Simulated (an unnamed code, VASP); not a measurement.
## MoS2: VASP beside the unnamed code

```
Mo S
1.0
     1.58150    0.91308    5.93963
    -1.58150    0.91308    5.93963
     0.00000   -1.82616    5.93963
Mo S
1 2
Direct
  0.00000 0.00000 0.00000
  0.74840 0.74840 0.74840
  0.58490 0.58490 0.58490
```

Change from the starting cell: zz strain of -3 %, crystal datasets.

Alike in both runs: task electric field gradients; functional PBEsol; k mesh 13 × 13 × 13; occupations fermi-dirac, width 0.05 eV; no spin polarisation.

|  | VASP | unnamed code |
| --- | --- | --- |
| version | VASP 6.6.1 | unnamed code |
| potentials or method | VASP PAW PBE potentials, release 64 (Mo_sv, S), cutoff 520 eV | all-electron PAW with datasets made for the crystal, scalar-relativistic |

```csv
,VASP,unnamed code,unnamed code less VASP
pressure (GPa),10.0,10.1,+0.06
"traceless stress, the component that is largest in VASP (GPa)",9.03,9.04,+0.012
rms of the force components (eV/Å),0.956,0.959,+0.0024
size of Vzz on the site where it differs most (V/Å²),105.8,104.1,-1.76
```

VASP's potentials were made for PBE, not for PBEsol. Atom by atom the forces differ by 0.002 eV/Å (rms over components). The unnamed code ran all-electron here, and VASP with PAW potentials.

Run times:

|  | VASP | unnamed code |
| --- | --- | --- |
| wall time | not given | 102 s |
| run on | 1 core | 1 thread |
| processor | AMD EPYC 9R45 (Zen 5) | Arm Neoverse V1 |
| launch command | `mpirun -np 1 vasp_std > vasp.out` | `dft run input.yaml --threads 1 --pin off --max-ram 6144MiB --backend cpu --events-out ev --progress --plain --runs-dir out` |

Each time is that of a single run on a host shared with other jobs, which can slow it. A time includes anything else that the run computed. The unnamed code was a development build.
